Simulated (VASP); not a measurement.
# Si3C2 (P6_3/mmc) in VASP: a series of runs, part 2 of 2

VASP 6.6.1. Earlier steps stand in the parts before.

### 4 Single point, PBE

This run uses another cell than the first one, of 13.38 Å³/atom.

INCAR

```
SYSTEM = Si3C2
PREC = Accurate
ENCUT = 520
EDIFF = 1E-6
ISMEAR = 0
SIGMA = 0.1
LREAL = .FALSE.
LASPH = .TRUE.
NELM = 100
ALGO = Normal
ISIF = 2
LWAVE = .FALSE.
LCHARG = .TRUE.
GGA = PE
LELF = .TRUE.
LVHAR = .TRUE.
NBANDS = 31
```

KPOINTS

```
Automatic mesh
0
G
  12 12 4
  0 0 0
```

POSCAR

```
Si3C2
1.0
    3.1143753313      0.0000000000      0.0000000000
   -1.5571876656      2.6971281538      0.0000000000
    0.0000000000      0.0000000000     15.9296929477
Si C
6 4
Direct
    0.3333333333      0.6666666667      0.2500000000
    0.3333333333      0.6666666667      0.5891966239
    0.3333333333      0.6666666667      0.9108033761
    0.6666666667      0.3333333333      0.0891966239
    0.6666666667      0.3333333333      0.4108033761
    0.6666666667      0.3333333333      0.7500000000
    0.3333333333      0.6666666667      0.0887625459
    0.3333333333      0.6666666667      0.4112374541
    0.6666666667      0.3333333333      0.5887625459
    0.6666666667      0.3333333333      0.9112374541
```

Potentials or basis: VASP PAW PBE potentials, release 64 (Si, C).

On the command line:

```console
cat potpaw_PBE.64/Si/POTCAR potpaw_PBE.64/C/POTCAR > POTCAR
mpirun -np 1 vasp_std > vasp.out
```

OUTCAR:

```text
SYSTEM = Si3C2
   PREC = Accurate
   ENCUT = 520
   EDIFF = 1E-6
   ISMEAR = 0
   LREAL = .FALSE.
   LASPH = .TRUE.
   NELM = 100
   ISIF = 2
   GGA = PE

 ion  position               nearest neighbor table
   1  0.333  0.667  0.250-   7 2.57   8 2.57   4 3.13   5 3.13   4 3.13   5 3.13   4 3.13   5 3.13

   2  0.333  0.667  0.589-   9 1.80   9 1.80   9 1.80   6 3.13   6 3.13   6 3.13
   3  0.333  0.667  0.911-  10 1.80  10 1.80  10 1.80   6 3.13   6 3.13   6 3.13
   4  0.667  0.333  0.089-   7 1.80   7 1.80   7 1.80   1 3.13   1 3.13   1 3.13
   5  0.667  0.333  0.411-   8 1.80   8 1.80   8 1.80   1 3.13   1 3.13   1 3.13
   6  0.667  0.333  0.750-   9 2.57  10 2.57   2 3.13   3 3.13   2 3.13   3 3.13   2 3.13   3 3.13

   7  0.333  0.667  0.089-   4 1.80   4 1.80   4 1.80   1 2.57
   8  0.333  0.667  0.411-   5 1.80   5 1.80   5 1.80   1 2.57
   9  0.667  0.333  0.589-   2 1.80   2 1.80   2 1.80   6 2.57
  10  0.667  0.333  0.911-   3 1.80   3 1.80   3 1.80   6 2.57

  LATTYP: Found a hexagonal cell.
 ALAT       =     3.1143753313
 C/A-ratio  =     5.1148918332

  Lattice vectors:

 A1 = (   3.1143753313,   0.0000000000,   0.0000000000)
 A2 = (  -1.5571876656,   2.6971281538,   0.0000000000)
 A3 = (   0.0000000000,   0.0000000000,  15.9296929477)

Analysis of symmetry for initial positions (statically):
=====================================================================
 Subroutine PRICEL returns:
 Original cell was already a primitive cell.

 Routine SETGRP: Setting up the symmetry group for a
 hexagonal supercell.

 Subroutine GETGRP returns: Found 24 space group operations
 (whereof 12 operations were pure point group operations)
 out of a pool of 24 trial point group operations.

The static configuration has the point symmetry D_3d.
 The point group associated with its full space group is D_6h.

Analysis of symmetry for dynamics (positions and initial velocities):
[... 150 lines left out ...]
  Fermi-wavevector in a.u.,A,eV,Ry     =   1.094632  2.068555 16.302765  1.198219
  Thomas-Fermi vector in A             =   2.230940
   LORBIT       =      0    0 simple, 1 ext, 2 COOP (PROOUT), +10 PAW based schemes
   GGA     = PE    functional components
   LHFCALC =     F    Hartree Fock is set to
   AEXX    =    0.0000 exact exchange contribution
   IVDW    =     0    specifies the selected vdW correction
   LEPSILON=     F    determine dielectric tensor
   LRPA    =     F    only Hartree local field effects (RPA)
 non-spin polarized calculation
 Gauss-broadening in eV      SIGMA  =   0.10
  energy-cutoff  :      520.00
  volume of cell :      133.81
 maximum number of plane-waves:      3636
 NGX is ok and might be reduce to    24

 number of electron      40.0000002 magnetization

 Free energy of the ion-electron system (eV)
  ---------------------------------------------------
  ext. energy  EPLUGINS =         0.00000000
  ---------------------------------------------------
  free energy    TOTEN  =       -64.42727828 eV

  energy without entropy =      -64.41341928  energy(sigma->0) =      -64.42034878

 E-fermi :   8.1543     XC(G=0): -10.5099

 val. band max:        8.0758622230   @ k =   0.2500   0.2500   0.0000
 cond. band min:       8.1587040652   @ k =   0.5000   0.0000   0.5000
 fundamental gap:      0.0828418422
 Fermi energy:         8.1542586913

 k-point     1 :       0.0000    0.0000    0.0000
  band No.  band energies     occupation
      1      -8.3658      2.00000
      2      -8.2978      2.00000
      3      -7.5847      2.00000
      4      -7.4646      2.00000
      5      -2.4501      2.00000
      6      -1.8606      2.00000
[... 805 lines left out ...]
     30      11.6737      0.00000
     31      11.9455      0.00000

 [... further k-points ...]
[... 5 lines left out ...]
  --------------------------------------------------------------------------------------
  -------------------------------------------------------------------------------------
  Total       -0.0773292     -0.0773292     -0.0504259     -0.0000000      0.0000000     -0.0000000
  in kB       -0.9259219     -0.9259219     -0.6037878     -0.0000000      0.0000000     -0.0000000
  external PRESSURE =      -0.8185439 kB  Pullay stress =       0.0000000 kB

 VOLUME and BASIS-vectors are now :
 -----------------------------------------------------------------------------
  energy-cutoff  :      520.00
  volume of cell :      133.81
      direct lattice vectors                 reciprocal lattice vectors
     3.114375331  0.000000000  0.000000000     0.321091678  0.185382367  0.000000000
    -1.557187666  2.697128154  0.000000000     0.000000000  0.370764733  0.000000000
     0.000000000  0.000000000 15.929692948     0.000000000  0.000000000  0.062775849

 POSITION                                       TOTAL-FORCE (eV/Angst)
 -----------------------------------------------------------------------------------
     -0.00000      1.79809      3.98242         0.000000     -0.000000      0.000000
     -0.00000      1.79809      9.38572         0.000000     -0.000000     -0.001258
     -0.00000      1.79809     14.50882         0.000000     -0.000000      0.001258
      1.55719      0.89904      1.42087        -0.000000     -0.000000     -0.001258
      1.55719      0.89904      6.54397        -0.000000     -0.000000      0.001258
      1.55719      0.89904     11.94727        -0.000000     -0.000000      0.000000
     -0.00000      1.79809      1.41396        -0.000000      0.000000      0.001693
     -0.00000      1.79809      6.55089        -0.000000      0.000000     -0.001693
      1.55719      0.89904      9.37881         0.000000     -0.000000      0.001693
      1.55719      0.89904     14.51573         0.000000     -0.000000     -0.001693
 -----------------------------------------------------------------------------------
    total drift:                                0.000000     -0.000000      0.000000

  FREE ENERGIE OF THE ION-ELECTRON SYSTEM (eV)
  ---------------------------------------------------
  free  energy   TOTEN  =       -64.4272782818 eV

  energy  without entropy=      -64.4134192813  energy(sigma->0) =      -64.42034878
```

It used 130 s of CPU time on 1 thread of Intel(R) Xeon(R) 6975P-C (Granite Rapids), with other jobs on the host.

Results:

```
Free energy            : -64.4273 eV
Pressure               : -0.1 GPa
Band gap on the k mesh : zero (bands 20 and 21 overlap by 4.10 eV)
```

### 5 Single point, PBE

This run uses another cell than the first one, of 13.45 Å³/atom.

INCAR

```
  ALGO = Normal
  EDIFF = 1E-6
  ENCUT = 520
  GGA = PE
  ISIF = 2
  ISMEAR = 0
  LASPH = T
  LCHARG = F
  LREAL = F
  LWAVE = F
  NBANDS = 31
  NELECT = 39.0
  NELM = 100
  PREC = Accurate
  SIGMA = 0.1
```

KPOINTS

```
k-points
0
Gamma
  12 12 4
```

POSCAR

```
Si3C2
1.0
    3.1437021360      0.0000000000      0.0000000000
   -1.5718510680      2.7225259117      0.0000000000
    0.0000000000      0.0000000000     15.7121770684
Si C
6 4
Direct
    0.3333333333      0.6666666667      0.2500000000
    0.3333333333      0.6666666667      0.5777632316
    0.3333333333      0.6666666667      0.9222367684
    0.6666666667      0.3333333333      0.0777632316
    0.6666666667      0.3333333333      0.4222367684
    0.6666666667      0.3333333333      0.7500000000
    0.3333333333      0.6666666667      0.0853433766
    0.3333333333      0.6666666667      0.4146566234
    0.6666666667      0.3333333333      0.5853433766
    0.6666666667      0.3333333333      0.9146566234
```

Potentials or basis: VASP PAW PBE potentials, release 64 (Si, C).

On the command line:

```console
cat potpaw_PBE.64/Si/POTCAR potpaw_PBE.64/C/POTCAR > POTCAR
mpirun -np 1 vasp_std > vasp.out
```

OUTCAR:

```text
EDIFF = 1E-6
   ENCUT = 520
   GGA = PE
   ISIF = 2
   ISMEAR = 0
   LASPH = T
   LREAL = F
   NELECT = 39.0
   NELM = 100
   PREC = Accurate

 ion  position               nearest neighbor table
   1  0.333  0.667  0.250-   7 2.59   8 2.59
   2  0.333  0.667  0.578-   9 1.82   9 1.82   9 1.82   8 2.56   5 3.04   5 3.04   5 3.04
   3  0.333  0.667  0.922-  10 1.82  10 1.82  10 1.82   7 2.56   4 3.04   4 3.04   4 3.04
   4  0.667  0.333  0.078-   7 1.82   7 1.82   7 1.82  10 2.56   3 3.04   3 3.04   3 3.04
   5  0.667  0.333  0.422-   8 1.82   8 1.82   8 1.82   9 2.56   2 3.04   2 3.04   2 3.04
[... 1042 lines left out ...]
  external PRESSURE =    -166.3228754 kB  Pullay stress =       0.0000000 kB

 VOLUME and BASIS-vectors are now :
 -----------------------------------------------------------------------------
  energy-cutoff  :      520.00
  volume of cell :      134.48
      direct lattice vectors                 reciprocal lattice vectors
     3.143702136  0.000000000  0.000000000     0.318096294  0.183652981  0.000000000
    -1.571851068  2.722525912  0.000000000     0.000000000  0.367305962  0.000000000
     0.000000000  0.000000000 15.712177068     0.000000000  0.000000000  0.063644904

 POSITION                                       TOTAL-FORCE (eV/Angst)
 -----------------------------------------------------------------------------------
     -0.00000      1.81502      3.92804         0.000000      0.000000      0.000000
     -0.00000      1.81502      9.07792         0.000000      0.000000      0.000687
     -0.00000      1.81502     14.49035        -0.000000      0.000000     -0.000687
      1.57185      0.90751      1.22183         0.000000     -0.000000      0.000687
      1.57185      0.90751      6.63426        -0.000000     -0.000000     -0.000687
      1.57185      0.90751     11.78413         0.000000     -0.000000      0.000000
     -0.00000      1.81502      1.34093        -0.000000      0.000000     -0.002564
     -0.00000      1.81502      6.51516        -0.000000      0.000000      0.002564
      1.57185      0.90751      9.19702         0.000000     -0.000000     -0.002564
      1.57185      0.90751     14.37125         0.000000      0.000000      0.002564
 -----------------------------------------------------------------------------------
    total drift:                               -0.000000      0.000000     -0.000000

  FREE ENERGIE OF THE ION-ELECTRON SYSTEM (eV)
  ---------------------------------------------------
  free  energy   TOTEN  =       -72.2997575205 eV

  energy  without entropy=      -72.2894744468  energy(sigma->0) =      -72.29461598
```

OSZICAR:

```text
N       E                     dE             d eps       ncg     rms          rms(c)
DAV:   1     0.954848155476E+02    0.95485E+02   -0.16467E+04  3534   0.108E+03
DAV:   2    -0.679034754614E+02   -0.16339E+03   -0.15445E+03  4552   0.187E+02
DAV:   3    -0.799816995900E+02   -0.12078E+02   -0.11973E+02  4622   0.480E+01
DAV:   4    -0.802091083838E+02   -0.22741E+00   -0.22700E+00  4677   0.755E+00
DAV:   5    -0.802132226250E+02   -0.41142E-02   -0.41132E-02  4645   0.998E-01    0.178E+01
DAV:   6    -0.722464268667E+02    0.79668E+01   -0.24887E+01  4511   0.203E+01    0.764E+00
DAV:   7    -0.723549952755E+02   -0.10857E+00   -0.41262E+00  4452   0.787E+00    0.364E+00
DAV:   8    -0.723076399220E+02    0.47355E-01   -0.27347E-01  4305   0.222E+00    0.134E+00
DAV:   9    -0.722989990316E+02    0.86409E-02   -0.44587E-02  4458   0.103E+00    0.199E-01
DAV:  10    -0.722995995198E+02   -0.60049E-03   -0.48186E-03  4331   0.308E-01    0.148E-01
DAV:  11    -0.722997636341E+02   -0.16411E-03   -0.79233E-04  4556   0.142E-01    0.225E-02
DAV:  12    -0.722997542373E+02    0.93968E-05   -0.12571E-04  4523   0.510E-02    0.117E-02
DAV:  13    -0.722997570512E+02   -0.28139E-05   -0.11222E-05  4310   0.159E-02    0.623E-03
DAV:  14    -0.722997575205E+02   -0.46934E-06   -0.76043E-07  3078   0.396E-03
   1 F= -.72299758E+02 E0= -.72294616E+02  d E =-.102831E-01
```

Run time: 3.1 min. Hardware: 1 thread of Intel Xeon 6975P-C (Granite Rapids), shared host; peak memory 0.35 GiB.

Results:

| Property | Result |
| --- | --- |
| Free energy | -72.2998 eV |

Forces in eV/Å, atoms in the order of the input:
```
Si   0.000  0.000  0.000
Si   0.000  0.000  0.001
Si   0.000  0.000 -0.001
Si   0.000  0.000  0.001
Si   0.000  0.000 -0.001
Si   0.000  0.000  0.000
C    0.000  0.000 -0.003
C    0.000  0.000  0.003
C    0.000  0.000 -0.003
C    0.000  0.000  0.003
```

Caveat: the cell carries a net charge on a neutralising background, which shifts energy and pressure; the cell is charged against a uniform background, so pressure and absolute levels hang on convention; an odd number of electrons without spin polarisation forces a metal; a magnetic or distorted state may lie lower.

### 6 Summary

```tsv
spin	cell	k mesh	gap on the mesh (eV)	pressure (GPa)	moment (μB)
collinear	a = 3.099, b = 3.099, c = 16.382 Å, angles 90.0, 90.0, 120.0°, 10 atoms, atomic positions A	6 × 6 × 1	none	-0.1	0.00
collinear	a = 2.704, b = 2.704, c = 22.494 Å, angles 90.0, 90.0, 120.0°, 10 atoms, atomic positions B	6 × 6 × 1	none	-12.9	0.00
off	a = 3.114, b = 3.114, c = 15.930 Å, angles 90.0, 90.0, 120.0°, 10 atoms, atomic positions C	12 × 12 × 4	none	-0.1	-
```

Alike in all rows: task single point; level PBE; potentials or basis VASP PAW PBE potentials, release 64 (Si, C); cutoff (eV) 520; smearing gaussian 0.1 eV.

Caveats: some runs use coarse meshes; forces of over 1 eV/Å act on the atoms, so gaps and moduli don't describe the material at rest (at least some runs).

Absolute energies hang on the potentials; compare differences alone.

The gap in the log of VASP goes by the Fermi energy; the results here count the filled bands.